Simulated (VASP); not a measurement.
Input of a VASP 6.6.1 run:

File POSCAR:

```
K2SnCl5
1.0
   -0.0010720000      4.7752030000      4.8770960000
    4.8554840000     -0.0089020000      4.8849250000
    4.8135790000      4.7411270000      0.0330030000
Sn K Cl
1 2 5
Direct
    0.0066160000      0.0070750000      0.9951610000
    0.2597490000      0.2249050000      0.2411790000
    0.7628860000      0.7518950000      0.7351180000
    0.7573240000      0.2248020000      0.2584710000
    0.2531600000      0.7372590000      0.2270870000
    0.2483490000      0.7546490000      0.7724620000
    0.7604150000      0.2431830000      0.7715120000
    0.7992160000      0.7424410000      0.2333880000
```

Contents of INCAR.step1:

```
SYSTEM = K2SnCl5
ALGO = Normal ; EDIFF = 1E-5
ENCUT = 440 ; GGA = PE
GGA_COMPAT = .False. ; ISMEAR = -1
LASPH = .True. ; LCHARG = .False.
LREAL = .False. ; LWAVE = .True.
NBANDS = 44 ; NELM = 120
PREC = Accurate ; SIGMA = 0.0315
```

INCAR.step2

```
SYSTEM = K2SnCl5
ALGO = Normal ; EDIFF = 1E-6
ENCUT = 440 ; GGA_COMPAT = .False.
ISIF = 2 ; ISMEAR = -1
ISTART = 1 ; LASPH = .True.
LCHARG = .False. ; LMIXTAU = .True.
LREAL = .False. ; LWAVE = .False.
METAGGA = R2SCAN ; NBANDS = 44
NELM = 120 ; PREC = Accurate
SIGMA = 0.0315
```

Contents of KPOINTS:

```
Automatic mesh
0
Gamma
  3 3 3
  0.5 0.5 0
```

Potentials or basis: VASP PAW PBE potentials, release 64 (Sn_d, K_sv, Cl).

The run is started by

```sh
$ cat potpaw_PBE.64/Sn_d/POTCAR potpaw_PBE.64/K_sv/POTCAR potpaw_PBE.64/Cl/POTCAR > POTCAR
$ cp INCAR.step1 INCAR
$ mpirun -np 1 vasp_std > vasp.out
$ cp INCAR.step2 INCAR
$ mpirun -np 1 vasp_std > vasp.out
```

(1) What does it give for the pressure?

(2) Predict the largest force.

(3) Predict the band gap on the k mesh.

Results:

(1) 8.9 GPa.

(2) 3.954 eV/Å.

(3) zero (an odd number of electrons rules out a gap without spin polarisation).

Caveat: the k points lie up to 0.38 Å⁻¹ apart, too coarse for converged energies and pressures of a metal; the PAW data sets were made with another functional, which shifts forces and pressure a little; spin-orbit coupling is left out, which moves the levels of the heavy elements; an odd number of electrons without spin polarisation forces a metal; a magnetic or distorted state may lie lower.

The r2SCAN single point behind this (8 atoms in its input) took 9 min of wall time on one MPI rank of Intel Xeon 8481C. The host was shared, so the time is rough.
